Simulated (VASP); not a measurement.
# Sr8Ti8O23 (a cell with a defect) in VASP: further runs

The runs below take Sr8Ti8O23 (a cell with a defect) through single point, relaxation of the atoms, with PBEsol.

Everything below comes from runs of VASP 6.6.1. Logs are shortened: lines on timing, memory, paths and dates and some standing lists are left out, and cuts for length are marked.

**1. The cell of the first run**

The cell holds a defect, 39 atoms: a = 7.782 Å, b = 7.782 Å, c = 7.782 Å, α = 90.00°, β = 90.00°, γ = 90.00°.

**2. Single point, PBEsol (atoms taken out, then relaxed in part)**

Input file INCAR:

```
SYSTEM = Sr8Ti8O23
PREC = Accurate ; ENCUT = 520
EDIFF = 1E-7 ; ISMEAR = 0
SIGMA = 0.02 ; LREAL = Auto
LASPH = .True. ; NELM = 80
ALGO = Normal ; ISIF = 2
LWAVE = .False. ; LCHARG = .True.
GGA = PS ; LELF = .True.
LVHAR = .True. ; NBANDS = 182
NELECT = 312.0 ; LUSENCCL = .False.
```

Input file KPOINTS:

```
Automatic mesh
0
Gamma
  2 2 2
  0.5 0.5 0.5
```

Input file POSCAR:

```
Sr8Ti8O23
1.0
    0.0000000000     -7.7822504618      0.0000000000
    0.0000000000      0.0000000000     -7.7822504618
    7.7822504618      0.0000000000      0.0000000000
Sr Ti O
8 8 23
Direct
   -0.0085981713     -0.0085981713      0.5000000000
   -0.0085981713      0.5085981713      0.5000000000
    0.5085981713     -0.0085981713      0.5000000000
    0.5085981713      0.5085981713      0.5000000000
   -0.0087770410     -0.0087770410      0.0000000000
   -0.0087770410      0.5087770410      0.0000000000
    0.5087770410     -0.0087770410      0.0000000000
    0.5087770410      0.5087770410      0.0000000000
    0.2500000000      0.2500000000      0.2335948372
    0.2500000000      0.7500000000      0.2538833179
    0.7500000000      0.2500000000      0.2538833179
    0.7500000000      0.7500000000      0.2495812403
    0.2500000000      0.2500000000      0.7664051628
    0.2500000000      0.7500000000      0.7461166821
    0.7500000000      0.2500000000      0.7461166821
    0.7500000000      0.7500000000      0.7504187597
    0.0067867386      0.2500000000      0.2687620682
    0.0004634819      0.7500000000      0.2481769153
    0.4932132614      0.2500000000      0.2687620682
    0.4995365181      0.7500000000      0.2481769153
    0.0067867386      0.2500000000      0.7312379318
    0.0004634819      0.7500000000      0.7518230847
    0.4932132614      0.2500000000      0.7312379318
    0.4995365181      0.7500000000      0.7518230847
    0.2500000000      0.4932132614      0.2687620682
    0.2500000000      1.0067867386      0.2687620682
    0.7500000000      0.4995365181      0.2481769153
    0.7500000000      1.0004634819      0.2481769153
    0.2500000000      0.4932132614      0.7312379318
    0.2500000000      1.0067867386      0.7312379318
    0.7500000000      0.4995365181      0.7518230847
    0.7500000000      1.0004634819      0.7518230847
    0.2500000000      0.2500000000      0.0000000000
    0.2500000000      0.7500000000      0.0000000000
    0.7500000000      0.2500000000      0.0000000000
    0.7500000000      0.7500000000      0.0000000000
    0.2500000000      0.7500000000      0.5000000000
    0.7500000000      0.2500000000      0.5000000000
    0.7500000000      0.7500000000      0.5000000000
```

Potentials or basis: VASP PAW PBE potentials, release 64 (Sr_sv, Ti_sv, O).

Launch:

```
cat potpaw_PBE.64/Sr_sv/POTCAR potpaw_PBE.64/Ti_sv/POTCAR potpaw_PBE.64/O/POTCAR > POTCAR
mpirun -np 1 vasp_std > vasp.out
```

OUTCAR:

```text
SYSTEM = Sr8Ti8O23
   PREC = Accurate
   ENCUT = 520
   EDIFF = 1E-7
   ISMEAR = 0
   LREAL = Auto
   LASPH = .True.
   NELM = 80
   ISIF = 2
   GGA = PS
   NELECT = 312.0

 ion  position               nearest neighbor table
   1  0.991  0.991  0.500-  39 2.66  21 2.70  26 2.70  30 2.70  17 2.70  28 2.72  22 2.72  32 2.72
                            18 2.72  38 2.75  37 2.75  16 3.29  12 3.29  10 3.35  14 3.35  11 3.35
   2  0.991  0.509  0.500-  39 2.66  21 2.70  25 2.70  29 2.70  17 2.70  27 2.72  22 2.72  31 2.72
                            18 2.72  38 2.75  37 2.75  16 3.29  12 3.29  10 3.35  14 3.35  11 3.35
   3  0.509  0.991  0.500-  39 2.66  23 2.70  26 2.70  30 2.70  19 2.70  28 2.72  24 2.72  32 2.72
                            20 2.72  38 2.75  37 2.75  16 3.29  12 3.29  10 3.35  14 3.35  11 3.35
   4  0.509  0.509  0.500-  39 2.66  23 2.70  25 2.70  29 2.70  19 2.70  27 2.72  24 2.72  31 2.72
                            20 2.72  38 2.75  37 2.75  16 3.29  12 3.29  10 3.35  14 3.35  11 3.35
   5  0.991  0.991  0.000-  36 2.65  22 2.69  28 2.69  32 2.69  18 2.69  35 2.75  34 2.75  33 2.85
                            21 2.91  17 2.91  30 2.91  26 2.91  12 3.29  16 3.29  13 3.38   9 3.38
   6  0.991  0.509  0.000-  36 2.65  22 2.69  27 2.69  31 2.69  18 2.69  35 2.75  34 2.75  33 2.85
                            21 2.91  17 2.91  29 2.91  25 2.91  12 3.29  16 3.29  13 3.38   9 3.38
   7  0.509  0.991  0.000-  36 2.65  24 2.69  28 2.69  32 2.69  20 2.69  35 2.75  34 2.75  33 2.85
                            23 2.91  19 2.91  30 2.91  26 2.91  12 3.29  16 3.29  13 3.38   9 3.38
   8  0.509  0.509  0.000-  36 2.65  24 2.69  27 2.69  31 2.69  20 2.69  35 2.75  34 2.75  33 2.85
                            23 2.91  19 2.91  29 2.91  25 2.91  12 3.29  16 3.29  13 3.38   9 3.38
   9  0.250  0.250  0.234-  33 1.82  19 1.91  25 1.91  26 1.91  17 1.91   6 3.38   7 3.38   8 3.38
                             5 3.38   2 3.52   3 3.52   4 3.52   1 3.52
  10  0.250  0.750  0.254-  37 1.92  20 1.94  18 1.94  34 1.98  25 2.00  26 2.00   3 3.35   4 3.35
                             1 3.35   2 3.35   7 3.39   8 3.39   5 3.39   6 3.39
  11  0.750  0.250  0.254-  38 1.92  28 1.94  27 1.94  35 1.98  17 2.00  19 2.00   3 3.35   4 3.35
                             1 3.35   2 3.35   7 3.39   8 3.39   5 3.39   6 3.39
  12  0.750  0.750  0.250-  36 1.94  39 1.95  27 1.95  28 1.95  18 1.95  20 1.95   7 3.29   8 3.29
                             5 3.29   6 3.29   3 3.29   4 3.29   1 3.29   2 3.29
  13  0.250  0.250  0.766-  33 1.82  23 1.91  29 1.91  30 1.91  21 1.91   6 3.38   7 3.38   8 3.38
                             5 3.38   2 3.52   3 3.52   4 3.52   1 3.52
  14  0.250  0.750  0.746-  37 1.92  24 1.94  22 1.94  34 1.98  29 2.00  30 2.00   3 3.35   4 3.35
                             1 3.35   2 3.35   7 3.39   8 3.39   5 3.39   6 3.39
  15  0.750  0.250  0.746-  38 1.92  32 1.94  31 1.94  35 1.98  21 2.00  23 2.00   3 3.35   4 3.35
                             1 3.35   2 3.35   7 3.39   8 3.39   5 3.39   6 3.39
  16  0.750  0.750  0.750-  36 1.94  39 1.95  31 1.95  32 1.95  22 1.95  24 1.95   7 3.29   8 3.29
                             5 3.29   6 3.29   3 3.29   4 3.29   1 3.29   2 3.29
  17  0.007  0.250  0.269-   9 1.91  11 2.00   1 2.70   2 2.70   5 2.91   6 2.91
  18  0.000  0.750  0.248-  10 1.94  12 1.95   5 2.69   6 2.69   1 2.72   2 2.72
  19  0.493  0.250  0.269-   9 1.91  11 2.00   3 2.70   4 2.70   7 2.91   8 2.91
  20  0.500  0.750  0.248-  10 1.94  12 1.95   7 2.69   8 2.69   3 2.72   4 2.72
  21  0.007  0.250  0.731-  13 1.91  15 2.00   1 2.70   2 2.70   5 2.91   6 2.91
  22  0.000  0.750  0.752-  14 1.94  16 1.95   5 2.69   6 2.69   1 2.72   2 2.72
[... 15 lines left out ...]
  38  0.750  0.250  0.500-  11 1.92  15 1.92   3 2.75   4 2.75   1 2.75   2 2.75
  39  0.750  0.750  0.500-  12 1.95  16 1.95   3 2.66   4 2.66   1 2.66   2 2.66

[... 216 lines left out ...]
   LEPSILON=     F    determine dielectric tensor
   LRPA    =     F    only Hartree local field effects (RPA)
 non-spin polarized calculation
 Gauss-broadening in eV      SIGMA  =   0.02
  energy-cutoff  :      520.00
  volume of cell :      471.32
 maximum number of plane-waves:     12704
 NGX is ok and might be reduce to    60

 number of electron     312.0000087 magnetization

 Free energy of the ion-electron system (eV)
  ---------------------------------------------------
  ext. energy  EPLUGINS =         0.00000000
  ---------------------------------------------------
  free energy    TOTEN  =      -338.04136669 eV

  energy without entropy =     -338.04136669  energy(sigma->0) =     -338.04136669

 E-fermi :   3.8832     XC(G=0): -11.4161

 val. band max:        3.7815390259   @ k =   0.2500   0.2500   0.2500
 cond. band min:       6.3239994756   @ k =   0.2500   0.2500   0.2500
 fundamental gap:      2.5424604497
 Fermi energy:         3.8831759189

 k-point     1 :       0.2500    0.2500    0.2500
  band No.  band energies     occupation
      1     -52.3043      2.00000
      2     -52.3018      2.00000
      3     -52.2227      2.00000
      4     -52.2227      2.00000
      5     -52.2215      2.00000
      6     -52.2215      2.00000
[... 160 lines left out ...]
    167       7.5566      0.00000
    168       7.5784      0.00000
 [bands above 168 left out]

------------------------ aborting loop because EDIFF is reached ----------------------------------------

  FORCE on cell =-STRESS in cart. coord.  units (eV):
  Direction    XX          YY          ZZ          XY          YZ          ZX
  --------------------------------------------------------------------------------------
  -------------------------------------------------------------------------------------
  Total      -14.9508068    -16.1522486    -16.1522486      0.0000000      0.0000000      0.0000000
  in kB      -50.8229185    -54.9070309    -54.9070309      0.0000000      0.0000000      0.0000000
  external PRESSURE =     -53.5456601 kB  Pullay stress =       0.0000000 kB

 VOLUME and BASIS-vectors are now :
 -----------------------------------------------------------------------------
  energy-cutoff  :      520.00
  volume of cell :      471.32
      direct lattice vectors                 reciprocal lattice vectors
     0.000000000 -7.782250462  0.000000000     0.000000000 -0.128497535  0.000000000
     0.000000000  0.000000000 -7.782250462     0.000000000  0.000000000 -0.128497535
     7.782250462  0.000000000  0.000000000     0.128497535  0.000000000  0.000000000

 POSITION                                       TOTAL-FORCE (eV/Angst)
 -----------------------------------------------------------------------------------
      3.89113     -7.71534     -7.71534         0.000000     -0.010890     -0.010890
      3.89113     -7.71534     -3.95804         0.000000     -0.010890      0.010890
      3.89113     -3.95804     -7.71534         0.000000      0.010890     -0.010890
      3.89113     -3.95804     -3.95804         0.000000      0.010890      0.010890
      0.00000     -7.71395     -7.71395         0.000000     -0.022096     -0.022096
      0.00000     -7.71395     -3.95943         0.000000     -0.022096      0.022096
[... 31 lines left out ...]
      3.89113     -5.83669     -1.94556         0.000000      0.000000     -0.000000
      3.89113     -5.83669     -5.83669         0.000000      0.000000      0.000000
 -----------------------------------------------------------------------------------
    total drift:                               -0.000000     -0.000000      0.000000

  FREE ENERGIE OF THE ION-ELECTRON SYSTEM (eV)
  ---------------------------------------------------
  free  energy   TOTEN  =      -338.0413666930 eV

  energy  without entropy=     -338.0413666930  energy(sigma->0) =     -338.04136669
```

Run time: 89 s. Hardware: 1 × NVIDIA H100 80GB with 1 thread of AMD EPYC 7R13 (Zen 3), shared host; peak memory 1.5 GiB.

What came out:

```yaml
Free_energy: -338.0414 eV
Largest_force: 0.055 eV/Å
```

Forces on the atoms (eV/Å):
```
Sr   0.000 -0.011 -0.011
Sr   0.000 -0.011  0.011
Sr   0.000  0.011 -0.011
Sr   0.000  0.011  0.011
Sr   0.000 -0.022 -0.022
Sr   0.000 -0.022  0.022
Sr   0.000  0.022 -0.022
Sr   0.000  0.022  0.022
Ti   0.055  0.000  0.000
Ti  -0.035  0.000  0.000
Ti  -0.035  0.000  0.000
Ti   0.008  0.000  0.000
Ti  -0.055  0.000  0.000
Ti   0.035  0.000  0.000
Ti   0.035  0.000  0.000
Ti  -0.008  0.000  0.000
O   -0.001  0.028  0.000
O   -0.002  0.009  0.000
O   -0.001 -0.028  0.000
O   -0.002 -0.009  0.000
O    0.001  0.028  0.000
O    0.002  0.009  0.000
O    0.001 -0.028  0.000
O    0.002 -0.009  0.000
O   -0.001  0.000 -0.028
O   -0.001  0.000  0.028
O   -0.002  0.000 -0.009
O   -0.002  0.000  0.009
O    0.001  0.000 -0.028
O    0.001  0.000  0.028
O    0.002  0.000 -0.009
O    0.002  0.000  0.009
O    0.000  0.000  0.000
O    0.000  0.000  0.000
O    0.000  0.000  0.000
O    0.000  0.000  0.000
O    0.000  0.000  0.000
O    0.000  0.000  0.000
O    0.000  0.000  0.000
```

Levels at points of the mesh, in eV from the Fermi level:
| k point | band 154 | band 155 | band 156 | band 157 | band 158 | band 159 |
| --- | --- | --- | --- | --- | --- | --- |
| (0.25, 0.25, 0.25) | -0.25 | -0.14 | -0.10 | 2.44 | 2.51 | 2.55 |

Caveat: the cell carries a net charge on a neutralising background, which shifts energy and pressure; the cell differs from its parent crystal (atoms taken out, then relaxed in part); the cell is charged against a uniform background, so pressure and absolute levels hang on convention; the PAW data sets were made with another functional, which shifts forces and pressure a little.

**3. Single point, PBEsol (atoms taken out, then relaxed in part)**

Input file INCAR:

```
PREC = Accurate
ENCUT = 520
EDIFF = 1E-6
ISMEAR = 0
SIGMA = 0.02
LREAL = Auto
LASPH = True
NELM = 100
ALGO = Normal
ISIF = 2
LWAVE = False
LCHARG = True
GGA = PS
LELF = True
LVHAR = True
NBANDS = 182
NELECT = 312.0
LUSENCCL = False
```

KPOINTS is that of step 2.

Input file POSCAR:

```
Sr8Ti8O23
1.0
    0.0000000000     -7.7822504618      0.0000000000
    0.0000000000      0.0000000000     -7.7822504618
    7.7822504618      0.0000000000      0.0000000000
Sr Ti O
8 8 23
Direct
    0.0000000000     -0.0085980162      0.5085980162
    0.0000000000      0.5085980162      0.5085980162
    0.5000000000     -0.0087770485      0.5087770485
    0.5000000000      0.5087770485      0.5087770485
    0.0000000000     -0.0085980162     -0.0085980162
    0.0000000000      0.5085980162     -0.0085980162
    0.5000000000     -0.0087770485     -0.0087770485
    0.5000000000      0.5087770485     -0.0087770485
    0.2664049851      0.2500000000      0.2500000000
    0.2461167155      0.7500000000      0.2500000000
    0.7335950149      0.2500000000      0.2500000000
    0.7538832845      0.7500000000      0.2500000000
    0.2461167155      0.2500000000      0.7500000000
    0.2504188371      0.7500000000      0.7500000000
    0.7538832845      0.2500000000      0.7500000000
    0.7495811629      0.7500000000      0.7500000000
    0.2312378460      0.2500000000      0.4932132012
    0.0000000000      0.7500000000      0.2500000000
    0.5000000000      0.2500000000      0.2500000000
    0.5000000000      0.7500000000      0.2500000000
    0.0000000000      0.2500000000      0.7500000000
    0.0000000000      0.7500000000      0.7500000000
    0.5000000000      0.2500000000      0.7500000000
    0.5000000000      0.7500000000      0.7500000000
    0.2312378460      0.4932132012      0.2500000000
    0.2312378460      1.0067867988      0.2500000000
    0.7687621540      0.4932132012      0.2500000000
    0.7687621540      1.0067867988      0.2500000000
    0.2518231705      0.4995364721      0.7500000000
    0.2518231705      1.0004635279      0.7500000000
    0.7481768295      0.4995364721      0.7500000000
    0.7481768295      1.0004635279      0.7500000000
    0.2312378460      0.2500000000      0.0067867988
    0.2518231705      0.7500000000      0.0004635279
    0.7687621540      0.2500000000      0.0067867988
    0.7481768295      0.7500000000      0.0004635279
    0.2518231705      0.7500000000      0.4995364721
    0.7687621540      0.2500000000      0.4932132012
    0.7481768295      0.7500000000      0.4995364721
```

Potentials or basis: VASP PAW PBE potentials, release 64 (Sr_sv, Ti_sv, O).

Launch:

```
cat potpaw_PBE.64/Sr_sv/POTCAR potpaw_PBE.64/Ti_sv/POTCAR potpaw_PBE.64/O/POTCAR > POTCAR
mpirun -np 1 vasp_std > vasp.out
```

It took 79 s on 1 × NVIDIA H100 80GB with 1 thread of AMD EPYC 7R13 (Zen 3), shared host; peak memory 1.5 GiB.

It converged, with:

```
Free energy   : -338.0414 eV
Largest force : 0.055 eV/Å
```

Forces in eV/Å, atoms in the order of the input:
```
Sr  -0.011  0.000 -0.011
Sr  -0.011  0.000  0.011
Sr  -0.022  0.000 -0.022
Sr  -0.022  0.000  0.022
Sr   0.011  0.000 -0.011
Sr   0.011  0.000  0.011
Sr   0.022  0.000 -0.022
Sr   0.022  0.000  0.022
Ti   0.000  0.055  0.000
Ti   0.000 -0.034  0.000
Ti   0.000 -0.055  0.000
Ti   0.000  0.034  0.000
Ti   0.000 -0.034  0.000
Ti   0.000  0.008  0.000
Ti   0.000  0.034  0.000
Ti   0.000 -0.008  0.000
O    0.028 -0.001  0.000
O    0.000  0.000  0.000
O    0.000  0.000  0.000
O    0.000  0.000  0.000
O    0.000  0.000  0.000
O    0.000  0.000  0.000
O    0.000  0.000  0.000
O    0.000  0.000  0.000
O    0.000 -0.001 -0.028
O    0.000 -0.001  0.028
O    0.000  0.001 -0.028
O    0.000  0.001  0.028
O    0.000 -0.002 -0.009
O    0.000 -0.002  0.009
O    0.000  0.002 -0.009
O    0.000  0.002  0.009
O   -0.028 -0.001  0.000
O   -0.009 -0.002  0.000
O   -0.028  0.001  0.000
O   -0.009  0.002  0.000
O    0.009 -0.002  0.000
O    0.028  0.001  0.000
O    0.009  0.002  0.000
```

Levels at points of the mesh, in eV from the Fermi level:
```tsv
k point	band 154	band 155	band 156	band 157	band 158	band 159
(0.25, 0.25, 0.25)	-0.25	-0.14	-0.10	2.44	2.51	2.55
```

Caveat: the cell carries a net charge on a neutralising background, which shifts energy and pressure; the cell differs from its parent crystal (atoms taken out, then relaxed in part); the cell is charged against a uniform background, so pressure and absolute levels hang on convention; the PAW data sets were made with another functional, which shifts forces and pressure a little.

**4. Single point, PBEsol**

Input file INCAR:

```
SYSTEM = Sr8Ti8O23
PREC = Accurate
ENCUT = 520
EDIFF = 1E-6
ISMEAR = 0
SIGMA = 0.02
LREAL = Auto
LASPH = .TRUE.
NELM = 100
ALGO = Normal
ISIF = 2
LWAVE = .FALSE.
LCHARG = .FALSE.
GGA = PS
NELECT = 312.0
NBANDS = 182
LUSENCCL = .FALSE.
```

KPOINTS is that of step 3.

Input file POSCAR:

```
Sr8Ti8O23
1.0
    0.0000000000     -7.7822504618      0.0000000000
    0.0000000000      0.0000000000     -7.7822504618
    7.7822504618      0.0000000000      0.0000000000
Sr Ti O
8 8 23
Direct
   -0.0085981556     -0.0085981556      0.4999999703
   -0.0085981556      0.5085981259      0.4999999703
    0.5085981259     -0.0085981556      0.4999999703
    0.5085981259      0.5085981259      0.4999999703
   -0.0087770241     -0.0087770241      0.0000000000
   -0.0087770241      0.5087769944      0.0000000000
    0.5087769944     -0.0087770241      0.0000000000
    0.5087769944      0.5087769944      0.0000000000
    0.2500000494      0.2500000494      0.2335948976
    0.2500000494      0.7500000197      0.2538833734
    0.7500000197      0.2500000494      0.2538833734
    0.7500000197      0.7500000197      0.2495812759
    0.2500000494      0.2500000494      0.7664051715
    0.2500000494      0.7500000197      0.7461166957
    0.7500000197      0.2500000494      0.7461166957
    0.7500000197      0.7500000197      0.7504187932
    0.0067867258      0.2500000494      0.2687621030
    0.0004634906      0.7500000197      0.2481769264
    0.4932132445      0.2500000494      0.2687621030
    0.4995364797      0.7500000197      0.2481769264
    0.0067867258      0.2500000494      0.7312379662
    0.0004634906      0.7500000197      0.7518231428
    0.4932132445      0.2500000494      0.7312379662
    0.4995364797      0.7500000197      0.7518231428
    0.2500000494      0.4932132445      0.2687621030
    0.2500000494      1.0067867950      0.2687621030
    0.7500000197      0.4995364797      0.2481769264
    0.7500000197      1.0004634313      0.2481769264
    0.2500000494      0.4932132445      0.7312379662
    0.2500000494      1.0067867950      0.7312379662
    0.7500000197      0.4995364797      0.7518231428
    0.7500000197      1.0004634313      0.7518231428
    0.2500000494      0.2500000494      0.0000000000
    0.2500000494      0.7500000197      0.0000000000
    0.7500000197      0.2500000494      0.0000000000
    0.7500000197      0.7500000197      0.0000000000
    0.2500000494      0.7500000197      0.4999999703
    0.7500000197      0.2500000494      0.4999999703
    0.7500000197      0.7500000197      0.4999999703
```

Launch:

```
cat potpaw_PBE.64/Sr_sv/POTCAR potpaw_PBE.64/Ti_sv/POTCAR potpaw_PBE.64/O/POTCAR > POTCAR
mpirun -np 1 vasp_std > vasp.out
```

Wall time 74 s (1 × NVIDIA H100 80GB with 1 thread of AMD EPYC 7R13 (Zen 3), shared host); peak memory 1.5 GiB.

Results (log left out):

```yaml
Free_energy: -338.0414 eV
Largest_force: 0.055 eV/Å
```

Forces on the atoms (eV/Å):
```
Sr   0.000 -0.011 -0.011
Sr   0.000 -0.011  0.011
Sr   0.000  0.011 -0.011
Sr   0.000  0.011  0.011
Sr   0.000 -0.022 -0.022
Sr   0.000 -0.022  0.022
Sr   0.000  0.022 -0.022
Sr   0.000  0.022  0.022
Ti   0.055  0.000  0.000
Ti  -0.034  0.000  0.000
Ti  -0.034  0.000  0.000
Ti   0.008  0.000  0.000
Ti  -0.055  0.000  0.000
Ti   0.034  0.000  0.000
Ti   0.034  0.000  0.000
Ti  -0.008  0.000  0.000
O   -0.001  0.028  0.000
O   -0.002  0.009  0.000
O   -0.001 -0.028  0.000
O   -0.002 -0.009  0.000
O    0.001  0.028  0.000
O    0.002  0.009  0.000
O    0.001 -0.028  0.000
O    0.002 -0.009  0.000
O   -0.001  0.000 -0.028
O   -0.001  0.000  0.028
O   -0.002  0.000 -0.009
O   -0.002  0.000  0.009
O    0.001  0.000 -0.028
O    0.001  0.000  0.028
O    0.002  0.000 -0.009
O    0.002  0.000  0.009
O    0.000  0.000  0.000
O    0.000  0.000  0.000
O    0.000  0.000  0.000
O    0.000  0.000  0.000
O    0.000  0.000  0.000
O    0.000  0.000  0.000
O    0.000  0.000  0.000
```

Levels at points of the mesh, in eV from the Fermi level:
| k point | band 154 | band 155 | band 156 | band 157 | band 158 | band 159 |
| --- | --- | --- | --- | --- | --- | --- |
| (0.25, 0.25, 0.25) | -0.25 | -0.14 | -0.10 | 2.44 | 2.51 | 2.55 |

Caveat: the cell carries a net charge on a neutralising background, which shifts energy and pressure; the cell is charged against a uniform background, so pressure and absolute levels hang on convention; the PAW data sets were made with another functional, which shifts forces and pressure a little.

(Continued in part 2 of 2.)
